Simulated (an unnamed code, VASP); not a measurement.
# Two plane-wave programs on ZnS

INCAR

```
PREC     = Accurate       # precision mode
ENCUT    = 520            # plane-wave cutoff, eV
EDIFF    = 1E-7           # SCF threshold, eV
ISMEAR   = 0              # smearing method
SIGMA    = 0.05           # smearing width, eV
LREAL    = F              # projectors in reciprocal space
LASPH    = T              # aspherical terms in the spheres
NELM     = 60             # most SCF steps
ALGO     = Normal         # electronic algorithm
ISIF     = 2              # what is computed and relaxed
LWAVE    = F              # write WAVECAR
LCHARG   = T              # write CHGCAR
GGA      = PS             # functional
LELF     = T              # ELF
LVHAR    = T            
NBANDS   = 66             # bands
```

KPOINTS

```
Automatic mesh
0
Gamma
  9 9 2
```

POSCAR

```
ZnS
1.0
    3.8550092925      0.0000000000      0.0000000000
   -1.9275046462      3.3385359792      0.0000000000
    0.0000000000      0.0000000000     17.9084456684
Zn S
6 6
Direct
    0.0000000000      0.0000000000      0.0000277175
    0.0000000000      0.0000000000      0.5000277175
    0.3333333333      0.6666666667      0.1718122200
    0.6666666667      0.3333333333      0.6718122200
    0.6666666667      0.3333333333      0.3332753580
    0.3333333333      0.6666666667      0.8332753580
    0.0000000000      0.0000000000      0.1251125986
    0.0000000000      0.0000000000      0.6251125986
    0.3333333333      0.6666666667      0.2916367831
    0.6666666667      0.3333333333      0.7916367831
    0.6666666667      0.3333333333      0.4581259436
    0.3333333333      0.6666666667      0.9581259436
```

Input for the unnamed code:

```yaml
crystal:
  lattice:
    - [3.8550092925, 0.0, 0.0]
    - [-1.9275046462, 3.3385359792, 0.0]
    - [0.0, 0.0, 17.9084456684]
  atoms:
    - { symbol: Zn, position: [0.0, 0.0, 2.77175e-05] }
    - { symbol: Zn, position: [0.0, 0.0, 0.5000277175] }
    - { symbol: Zn, position: [0.3333333333, 0.6666666667, 0.17181222] }
    - { symbol: Zn, position: [0.6666666667, 0.3333333333, 0.67181222] }
    - { symbol: Zn, position: [0.6666666667, 0.3333333333, 0.333275358] }
    - { symbol: Zn, position: [0.3333333333, 0.6666666667, 0.833275358] }
    - { symbol: S, position: [0.0, 0.0, 0.1251125986] }
    - { symbol: S, position: [0.0, 0.0, 0.6251125986] }
    - { symbol: S, position: [0.3333333333, 0.6666666667, 0.2916367831] }
    - { symbol: S, position: [0.6666666667, 0.3333333333, 0.7916367831] }
    - { symbol: S, position: [0.6666666667, 0.3333333333, 0.4581259436] }
    - { symbol: S, position: [0.3333333333, 0.6666666667, 0.9581259436] }
basis:
  ecutwfc: 520.0
kpoints:
  mp_grid: { grid: [9, 9, 2] }
hamiltonian:
  xc: pbesol
scf:
  occupations: { method: gaussian, width: 0.05 }
output:
  forces: true
  stress: true
  eigenvalues: true
```

Alike in both runs: task single point; functional PBEsol; k mesh 9 × 9 × 2; occupations gaussian, width 0.05 eV; no spin polarisation.

|  | VASP | unnamed code |
| --- | --- | --- |
| version | VASP 6.6.1 | unnamed code |
| potentials or method | VASP PAW PBE potentials, release 64 (Zn, S) | scalar-relativistic, plane waves, PAW |
| plane-wave cutoff (eV) | 520 | 520 |
| valence electrons in the cell | 108 | 108 |

|  | VASP | unnamed code | unnamed code less VASP |
| --- | --- | --- | --- |
| gap on the k mesh at the Fermi level (eV) | 2.04 | 2.03 | -0.005 |
| least direct gap on the mesh (eV) | 2.04 | 2.03 | -0.005 |
| pressure (GPa) | 1.1 | 0.9 | -0.22 |
| traceless stress, the component that is largest in VASP (GPa) | 7.42 | 7.39 | -0.030 |
| rms of the force components (eV/Å) | 0.544 | 0.541 | -0.0028 |

VASP's potentials were made for PBE, not for PBEsol. Atom by atom the forces differ by 0.003 eV/Å (rms over components).

How long it took:

|  | unnamed code | VASP |
| --- | --- | --- |
| wall time | 14 s | not given |
| run on | 4 threads | 1 core |
| processor | Arm Neoverse V1 | virtual AMD Turin |
| launch command | `dft run input.yaml --threads 4 --pin off --max-ram 8192MiB --backend cpu --events-out ev --progress --plain --runs-dir out` | `mpirun -np 1 vasp_std > vasp.out` |

Each time is that of a single run on a host shared with other jobs, which can slow it. A time includes anything else that the run computed. The unnamed code was a development build. These times show the scale of the cost.
